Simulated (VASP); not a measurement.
A run of VASP 6.6.1 is set up as follows.

The input INCAR:

```
  PREC = Accurate
  ENCUT = 600
  EDIFF = 1E-6
  ISMEAR = 0
  SIGMA = 0.01
  LREAL = F
  LASPH = T
  NELM = 120
  ALGO = Normal
  ISIF = 2
  LWAVE = F
  LCHARG = T
  GGA = PE
  LELF = T
  LVHAR = T
  NBANDS = 11
  GGA_COMPAT = F
```

File KPOINTS:

```
Automatic mesh
0
Gamma
  10 10 10
```

Contents of POSCAR:

```
BN
1.0
    0.0000000000      1.7458259350      1.7458259350
    1.7458259350      0.0000000000      1.7458259350
    1.7458259350      1.7458259350      0.0000000000
B N
1 1
Direct
    0.0000000000      0.0000000000      0.0000000000
    0.5000000000      0.5000000000      0.5000000000
```

Potentials or basis: VASP PAW PBE potentials, release 64 (B, N).

The run is started by

```console
$ cat potpaw_PBE.64/B/POTCAR potpaw_PBE.64/N/POTCAR > POTCAR
$ mpirun -np 1 vasp_std > vasp.out
```

(1) Predict the band gap on the k mesh.

(2) Predict the pressure.

Results:

(1) 1.34 eV, indirect (least direct gap 5.85 eV).

(2) 3.6 GPa.

Timing: the PBE single point behind this (2 atoms in its input) took 3.6 s on one MPI rank of Intel Xeon 6975P-C (Granite Rapids). The host was shared with other jobs, which can slow a run.
